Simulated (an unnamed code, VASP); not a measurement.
**BAs in VASP and in the unnamed code**

POSCAR

```
BAs
1.0
    0.0000000000      2.3918676041      2.3679489280
    2.3918676041      0.0000000000      2.3679489280
    2.3918676041      2.3918676041      0.0000000000
B As
1 1
Direct
    0.0000000000      0.0000000000      0.0000000000
    0.2500000000      0.2500000000      0.2500000000
```

File INCAR.step1:

```
PREC = Accurate
ENCUT = 520
EDIFF = 1E-5
ISMEAR = 0
SIGMA = 0.01
LREAL = F
LASPH = T
NELM = 80
ALGO = Normal
ISIF = 2
LWAVE = T
NBANDS = 11
GGA = PE
```

File INCAR.step2:

```
PREC = Accurate
ENCUT = 520
EDIFF = 1E-7
ISMEAR = 0
SIGMA = 0.01
LREAL = F
LASPH = T
NELM = 80
ALGO = Normal
ISIF = 2
LWAVE = F
LCHARG = T
GGA = PE
LHFCALC = T
HFSCREEN = 0.2079
PRECFOCK = Normal
LELF = T
LVHAR = T
NBANDS = 11
ISTART = 1
```

The input KPOINTS:

```
regular mesh
0
Gamma
  6 6 6
```

Input for the unnamed code:

```yaml
crystal:
  lattice:
    - [0.0, 2.3918676041, 2.367948928]
    - [2.3918676041, 0.0, 2.367948928]
    - [2.3918676041, 2.3918676041, 0.0]
  atoms:
    - { symbol: B, position: [0.0, 0.0, 0.0] }
    - { symbol: As, position: [0.25, 0.25, 0.25] }
kpoints:
  mp_grid: { grid: [6, 6, 6] }
  band_path:
    path:
      - [0.0, 0.0, 0.0]
      - [-0.5, -0.5, 0.0]
      - [-0.375, -0.375, 0.25]
      - [-0.375, 0.0, 0.375]
      - [0.0, 0.0, 0.5]
      - [-0.5, -0.25, 0.25]
      - [0.398438, 0.398438, 0.0]
    npoints: 1
hamiltonian:
  xc: hse06
scf:
  occupations: { method: fixed }
  n_extra_bands: 4
output:
  forces: true
  stress: true
  eigenvalues: true
  write_density: true
  write_potential: true
  elf: true
  volumetric_format: npy
```

Change from the starting cell: uniaxial_z strain -1.0%.

Alike in both runs: task single point; functional HSE06; k mesh 6 × 6 × 6; no spin polarisation.

```csv
,VASP,unnamed code
version,VASP 6.6.1,unnamed code
potentials or method,"VASP PAW PBE potentials, release 64 (B, As)","plane waves, PAW"
plane-wave cutoff (eV),520,420
occupations,"gaussian, width 0.01 eV",fixed
valence electrons in the cell,8,18
```

```tsv
	VASP	unnamed code	unnamed code less VASP
gap on the k mesh at the Fermi level (eV)	1.78	1.78	-0.008
pressure (GPa)	0.3	0.4	+0.10
traceless stress, the component that is largest in VASP (GPa)	1.48	1.48	0.000
```

VASP's potentials hold 8 valence electrons a cell and the unnamed code's 18, so a difference there can come from the potentials and not from the codes. The unnamed code's warnings: stress exchange threshold loose, stress scf threshold loose.

Time and hardware:

- unnamed code: 18 s of wall time on 1 NVIDIA H100 GPU, with 2 threads of an AMD EPYC 7R13 (Zen 3).

Each time is that of a single run on a shared host, so it is rough. A time includes anything else that the run computed. The unnamed code was a development build. These times show the scale of the cost.
